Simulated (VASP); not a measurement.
# TiW2 (I4/mmm) in VASP: single point with PBE

Aim: the single point of TiW2 with PBE.

All numbers are computed with VASP 6.6.1; they aren't measurements. Logs are shortened: lines on timing, memory, paths and dates and some standing lists are left out, and cuts for length are marked.

## 1. The cell of the first run

Symmetry: I4/mmm, No. 139, tetragonal system. The conventional cell has a = 3.174 Å, b = 3.174 Å, c = 9.599 Å, α = 90.00°, β = 90.00°, γ = 90.00°. Within 3.7 Å of Ti (site symmetry 4/mmm) lie 10 W at 2.79 to 3.14 Å and 4 Ti at 3.17 Å. W (site symmetry 4mm) has 9 W at 2.69 to 3.31 Å and 5 Ti at 2.79 to 3.14 Å within 3.6 Å.

## 2. Single point, PBE

POSCAR reads:

```
TiW2
1.0
   -1.5871971000      1.5871971000      4.7993902000
    1.5871971000     -1.5871971000      4.7993902000
    1.5871971000      1.5871971000     -4.7993902000
Ti W
1 2
Direct
    0.5000000000      0.5000000000      0.0000000000
    0.8275780000      0.8275780000      0.0000000000
    0.1724220000      0.1724220000      0.0000000000
```

INCAR.step1 reads:

```
SYSTEM = TiW2
PREC = Accurate ; ENCUT = 400
EDIFF = 1E-6 ; ISMEAR = 0
SIGMA = 0.1 ; LREAL = .FALSE.
LASPH = .TRUE. ; NELM = 120
ALGO = Normal ; ISIF = 2
LWAVE = .FALSE. ; LCHARG = .TRUE.
LMAXMIX = 4 ; GGA = PE
NBANDS = 27 ; GGA_COMPAT = .FALSE.
NEDOS = 2001 ; LORBIT = 11
```

KPOINTS.step1 reads:

```
Automatic mesh
0
G
  20 20 20
  0 0 0
```

INCAR.step2 reads:

```
SYSTEM = TiW2
PREC = Accurate ; ENCUT = 400
EDIFF = 1E-6 ; ISMEAR = -5
SIGMA = 0.1 ; LREAL = .FALSE.
LASPH = .TRUE. ; NELM = 120
ALGO = Normal ; ISIF = 2
LWAVE = .FALSE. ; LCHARG = .FALSE.
LMAXMIX = 4 ; GGA = PE
LORBIT = 11 ; NEDOS = 1001
ICHARG = 11 ; GGA_COMPAT = .FALSE.
```

KPOINTS.step2 reads:

```
Automatic mesh
0
G
  30 30 30
  0 0 0
```

Potentials or basis: VASP PAW PBE potentials, release 64 (Ti_sv, W_sv).

The run is started by

```sh
> cat potpaw_PBE.64/Ti_sv/POTCAR potpaw_PBE.64/W_sv/POTCAR > POTCAR
> cp INCAR.step1 INCAR
> cp KPOINTS.step1 KPOINTS
> mpirun -np 1 vasp_std > vasp.out
> cp INCAR.step2 INCAR
> cp KPOINTS.step2 KPOINTS
> mpirun -np 1 vasp_std > vasp.out
```

OUTCAR:

```text
SYSTEM = TiW2
   PREC = Accurate
   ENCUT = 400
   EDIFF = 1E-6
   ISMEAR = -5
   LREAL = .FALSE.
   LASPH = .TRUE.
   NELM = 120
   ISIF = 2
   GGA = PE
   LORBIT = 11
   ICHARG = 11

 ion  position               nearest neighbor table
   1  0.500  0.500  0.000-   3 2.79   3 2.79   3 2.79   2 2.79   2 2.79   2 2.79   3 2.79   2 2.79
                             2 3.14   3 3.14
   2  0.828  0.828  0.000-   3 2.69   3 2.69   3 2.69   3 2.69   1 2.79   1 2.79   1 2.79   1 2.79
                             1 3.14   3 3.31
   3  0.172  0.172  0.000-   2 2.69   2 2.69   2 2.69   2 2.69   1 2.79   1 2.79   1 2.79   1 2.79
                             1 3.14   2 3.31

  LATTYP: Found a body centered tetragonal cell.
 ALAT       =     3.1743942000
 C/A-ratio  =     3.0238148747

  Lattice vectors:

 A1 = (  -1.5871971000,   1.5871971000,   4.7993902000)
 A2 = (   1.5871971000,  -1.5871971000,   4.7993902000)
 A3 = (   1.5871971000,   1.5871971000,  -4.7993902000)

Analysis of symmetry for initial positions (statically):
=====================================================================
 Subroutine PRICEL returns:
 Original cell was already a primitive cell.

 Routine SETGRP: Setting up the symmetry group for a
 body centered tetragonal supercell.

 Subroutine GETGRP returns: Found 16 space group operations
 (whereof 16 operations were pure point group operations)
 out of a pool of 16 trial point group operations.

The static configuration has the point symmetry D_4h.

Analysis of symmetry for dynamics (positions and initial velocities):
=====================================================================
 Subroutine PRICEL returns:
 Original cell was already a primitive cell.

 Routine SETGRP: Setting up the symmetry group for a
 body centered tetragonal supercell.

 Subroutine GETGRP returns: Found 16 space group operations
 (whereof 16 operations were pure point group operations)
 out of a pool of 16 trial point group operations.

The dynamic configuration has the point symmetry D_4h.

 Subroutine INISYM returns: Found 16 space group operations
 (whereof 16 operations are pure point group operations),
 and found     1 'primitive' translations

----------------------------------------------------------------------------------------

                                     Primitive cell

  volume of cell :      48.3624

  direct lattice vectors                    reciprocal lattice vectors
    -1.587197100  1.587197100  4.799390200     0.000000000  0.315020737  0.104179902
     1.587197100 -1.587197100  4.799390200     0.315020737  0.000000000  0.104179902
     1.587197100  1.587197100 -4.799390200     0.315020737  0.315020737  0.000000000

  length of vectors
     5.298352155  5.298352155  5.298352155     0.331800417  0.331800417  0.445506599

  position of ions in fractional coordinates (direct lattice)
     0.500000000  0.500000000  0.000000000
     0.827578000  0.827578000  0.000000000
     0.172422000  0.172422000  0.000000000

  ion indices of the primitive-cell ions
   primitive index   ion index
                 1           1
                 2           2
                 3           3

----------------------------------------------------------------------------------------

 KPOINTS: Automatic mesh

Automatic generation of k-mesh.
 Grid dimensions read from file:
 generate k-points for:   30   30   30

 Generating k-lattice:

  Cartesian coordinates                     Fractional coordinates (reciprocal lattice)
     0.000000000  0.010500691  0.003472663     0.033333333 -0.000000000  0.000000000
     0.010500691  0.000000000  0.003472663    -0.000000000  0.033333333  0.000000000
     0.010500691  0.010500691  0.000000000     0.000000000  0.000000000  0.033333333

  Length of vectors
     0.011060014  0.011060014  0.014850220

  Shift w.r.t. Gamma in fractional coordinates (k-lattice)
     0.000000000  0.000000000  0.000000000

 TETIRR: Found  34135 inequivalent tetrahedra from   162000

 Subroutine IBZKPT returns following result:
 ===========================================

 Found   1992 irreducible k-points:

 Following reciprocal coordinates:
            Coordinates               Weight
  0.000000  0.000000  0.000000      1.000000
  0.033333  0.000000  0.000000      8.000000
  0.066667  0.000000  0.000000      8.000000
  0.100000 -0.000000  0.000000      8.000000
  0.133333  0.000000 -0.000000      8.000000
  0.166667  0.000000 -0.000000      8.000000
[... 16 lines left out ...]
  0.233333  0.033333 -0.000000     16.000000
  0.266667  0.033333 -0.000000     16.000000
 [... further k-points ...]
   k-points           NKPTS =   1992   k-points in BZ     NKDIM =   1992   number of bands    NBANDS=     24
   number of dos      NEDOS =   1001   number of ions     NIONS =      3
   total plane-waves  NPLWV =  46656
   dimension x,y,z NGX =    36 NGY =   36 NGZ =   36
   dimension x,y,z NGXF=    72 NGYF=   72 NGZF=   72
   ions per type =               1   2
   NGX,Y,Z   is equivalent  to a cutoff of  11.30, 11.30, 11.30 a.u.
   NGXF,Y,Z  is equivalent  to a cutoff of  22.59, 22.59, 22.59 a.u.
 SYSTEM =  TiW2
   PREC   = accura    normal or accurate (medium, high low for compatibility)
   ISTART =      0    job   : 0-new  1-cont  2-samecut
   ICHARG =     11    charge: 1-file 2-atom 10-const
   ISPIN  =      1    spin polarized calculation?
   LNONCOLLINEAR =      F non collinear calculations
   LSORBIT =      F    spin-orbit coupling
   LASPH  =      T    aspherical Exc in radial PAW
   ENCUT  =  400.0 eV  29.40 Ry    5.42 a.u.   8.64  8.64  8.64*2*pi/ulx,y,z
   NELM   =    120;   NELMIN=  2; NELMDL=  0     # of ELM steps
   EDIFF  = 0.1E-05   stopping-criterion for ELM
   LREAL  =      F    real-space projection
   EDIFFG = 0.1E-04   stopping-criterion for IOM
   NSW    =      0    number of steps for IOM
   IBRION =     -1    ionic relax: 0-MD 1-quasi-New 2-CG
   NFREE  =      0    steps in history (QN), initial steepest desc. (CG)
   ISIF   =      2    stress and relaxation
   ISYM   =      2    0-nonsym 1-usesym 2-fastsym
   POTIM  = 0.5000    time-step for ionic-motion
   TEBEG  =    0.0;   TEEND  =   0.0 temperature during run
   PSTRESS=    0.0 pullay stress
   NELECT =      40.0000    total number of electrons
   NUPDOWN=      -1.0000    fix difference up-down
   EMIN   =  10.00;   EMAX   =-10.00  energy-range for DOS
   EFERMI =   0.00;   METHOD = LEGACY
   ISMEAR =    -5;   SIGMA  =   0.10  broadening in eV -4-tet -1-fermi 0-gaus
   EFERMI_NEDOS =   21; number of points for ismear=-14 and -15
   IALGO  =     38    algorithm
   IMIX   =      4    mixing-type and parameters
     AMIX     =   0.40;   BMIX     =  1.00
     AMIX_MAG =   1.60;   BMIX_MAG =  1.00
  volume/ion in A,a.u.               =      16.12       108.79
  Fermi-wavevector in a.u.,A,eV,Ry     =   1.536711  2.903963 32.129901  2.361481
  Thomas-Fermi vector in A             =   2.643322
   LORBIT       =     11    0 simple, 1 ext, 2 COOP (PROOUT), +10 PAW based schemes
   GGA     = PE    functional components
   LHFCALC =     F    Hartree Fock is set to
   AEXX    =    0.0000 exact exchange contribution
   IVDW    =     0    specifies the selected vdW correction
   LEPSILON=     F    determine dielectric tensor
   LRPA    =     F    only Hartree local field effects (RPA)
 non-spin polarized calculation
 Fermi weights with tetrahedron method with Bloechl corrections
  energy-cutoff  :      400.00
  volume of cell :       48.36
 maximum number of plane-waves:       903

 number of electron      39.9999995 magnetization

 Free energy of the ion-electron system (eV)
  ---------------------------------------------------
  ext. energy  EPLUGINS =         0.00000000
  ---------------------------------------------------
  free energy    TOTEN  =       -33.87335254 eV

  energy without entropy =      -33.87335254  energy(sigma->0) =      -33.87335254

 E-fermi :   9.8093     XC(G=0): -12.9849

 val. band max:        9.8331974615   @ k =   0.3000   0.2000   0.1667
 cond. band min:       9.7875990341   @ k =  -0.4000   0.1000   0.0333
 fundamental gap:     -0.0455984273
 Fermi energy:         9.8092793999

 k-point     1 :       0.0000    0.0000    0.0000
  band No.  band energies     occupation
      1     -63.4608      2.00000
      2     -63.3133      2.00000
      3     -46.3625      2.00000
      4     -27.8962      2.00000
      5     -27.8003      2.00000
      6     -27.8003      2.00000
[... 16 lines left out ...]
     23      11.9689      0.00000
     24      11.9689      0.00000

 k-point     2 :       0.0333    0.0000    0.0000
  band No.  band energies     occupation
      1     -63.4603      2.00000
      2     -63.3136      2.00000
      3     -46.3624      2.00000
      4     -27.8972      2.00000
      5     -27.8051      2.00000
      6     -27.7986      2.00000
[... 16 lines left out ...]
     23      11.9297      0.00000
     24      11.9561      0.00000

 k-point     3 :       0.0667    0.0000    0.0000
  band No.  band energies     occupation
      1     -63.4588      2.00000
      2     -63.3146      2.00000
      3     -46.3619      2.00000
      4     -27.9003      2.00000
      5     -27.8191      2.00000
      6     -27.7937      2.00000
[... 16 lines left out ...]
     23      11.8071      0.00000
     24      11.8971      0.00000
[... 514 lines left out ...]
 k-point    23 :       0.2333    0.0333   -0.0000
  band No.  band energies     occupation
      1     -63.4377      2.00000
      2     -63.3288      2.00000
      3     -46.3559      2.00000
      4     -27.9583      2.00000
      5     -27.9400      2.00000
      6     -27.7277      2.00000
[... 16 lines left out ...]
     23      11.4674      0.00000
     24      11.5918      0.00000

 k-point    24 :       0.2667    0.0333   -0.0000
  band No.  band energies     occupation
      1     -63.4314      2.00000
      2     -63.3333      2.00000
      3     -46.3543      2.00000
      4     -27.9848      2.00000
      5     -27.9554      2.00000
      6     -27.7057      2.00000
[... 16 lines left out ...]
     23      11.4036      0.00000
     24      11.6441      0.00000

 [... further k-points ...]

------------------------ aborting loop because EDIFF is reached ----------------------------------------

  FORCE on cell =-STRESS in cart. coord.  units (eV):
  Direction    XX          YY          ZZ          XY          YZ          ZX
  --------------------------------------------------------------------------------------
  -------------------------------------------------------------------------------------
  Total       -0.0068648     -0.0068648     -0.0205365      0.0000000      0.0000000      0.0000000
  in kB       -0.2274195     -0.2274195     -0.6803464      0.0000000      0.0000000      0.0000000
  external PRESSURE =      -0.3783952 kB  Pullay stress =       0.0000000 kB

 VOLUME and BASIS-vectors are now :
 -----------------------------------------------------------------------------
  energy-cutoff  :      400.00
  volume of cell :       48.36
      direct lattice vectors                 reciprocal lattice vectors
    -1.587197100  1.587197100  4.799390200     0.000000000  0.315020737  0.104179902
     1.587197100 -1.587197100  4.799390200     0.315020737  0.000000000  0.104179902
     1.587197100  1.587197100 -4.799390200     0.315020737  0.315020737  0.000000000

 POSITION                                       TOTAL-FORCE (eV/Angst)
 -----------------------------------------------------------------------------------
      0.00000      0.00000      4.79939         0.000000      0.000000      0.000000
      0.00000      0.00000      7.94374        -0.000000     -0.000000      0.011564
      0.00000      0.00000      1.65504         0.000000      0.000000     -0.011564
 -----------------------------------------------------------------------------------
    total drift:                               -0.000000     -0.000000     -0.000000

  FREE ENERGIE OF THE ION-ELECTRON SYSTEM (eV)
  ---------------------------------------------------
  free  energy   TOTEN  =       -33.8733525428 eV

  energy  without entropy=      -33.8733525428  energy(sigma->0) =      -33.87335254

 total charge

# of ion       s       p       d       tot
------------------------------------------
    1        2.233   6.178   1.928  10.339
    2        2.410   6.273   3.405  12.088
    3        2.410   6.273   3.405  12.088
--------------------------------------------------
tot          7.054  18.724   8.737  34.515
```

It took 60 min on 1 thread of Oxide Virtual Turin-like, shared host; peak memory 1.5 GiB.

Results:

- Valence electrons inside the program's atomic spheres: Ti 10.34; W 12.09

Caveat: spin-orbit coupling is left out, which moves the levels of the heavy elements.
